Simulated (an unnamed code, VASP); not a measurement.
# TiO2: VASP beside the unnamed code

```
Ti O
1.0
     1.49332    0.86217    5.16430
    -1.49332    0.86217    5.16430
     0.00000   -1.72434    5.16430
Ti O
1 2
Direct
  0.00000 0.00000 0.00000
  0.60176 0.60176 0.60176
  0.39824 0.39824 0.39824
```

Alike in both runs: task single point; functional PBE; dispersion D3(BJ); k mesh 12 × 12 × 12; occupations gaussian, width 0.05 eV; no spin polarisation; Hubbard terms Ti d U = 4.0 eV.

|  | VASP | unnamed code |
| --- | --- | --- |
| version | VASP 6.6.1 | unnamed code |
| potentials or method | VASP PAW PBE potentials, release 64 (Ti_sv, O) | scalar-relativistic, plane waves, PAW |
| plane-wave cutoff (eV) | 520 | 520 |
| valence electrons in the cell | 24 | 24 |

The unnamed code gave:

- gap on the k mesh at the Fermi level (eV): 3.00
- least direct gap on the mesh (eV): 3.22
- pressure (GPa): -3.1
- traceless stress, the component that is largest in VASP (GPa): -4.36
- rms of the force components (eV/Å): 0.374

Q: Estimate VASP's values.

A: gap on the k mesh at the Fermi level (eV): 3.08; least direct gap on the mesh (eV): 3.31; pressure (GPa): 0.2; traceless stress, the component that is largest in VASP (GPa): -4.70; rms of the force components (eV/Å): 0.193.

The programs project onto different local orbitals, so the same U acts differently, and such runs can settle in different states. Atom by atom the forces differ by 0.181 eV/Å (rms over components).

Cost of the runs:

- unnamed code: 25 s of wall time on 1 thread of an Arm Neoverse N1, started by `dft run input.yaml --threads 1 --pin off --max-ram 2048MiB --backend cpu --events-out ev --progress --plain --runs-dir out`.

Each run was timed once on a shared host, so it is rough. A time includes anything else that the run computed. The unnamed code was a development build.
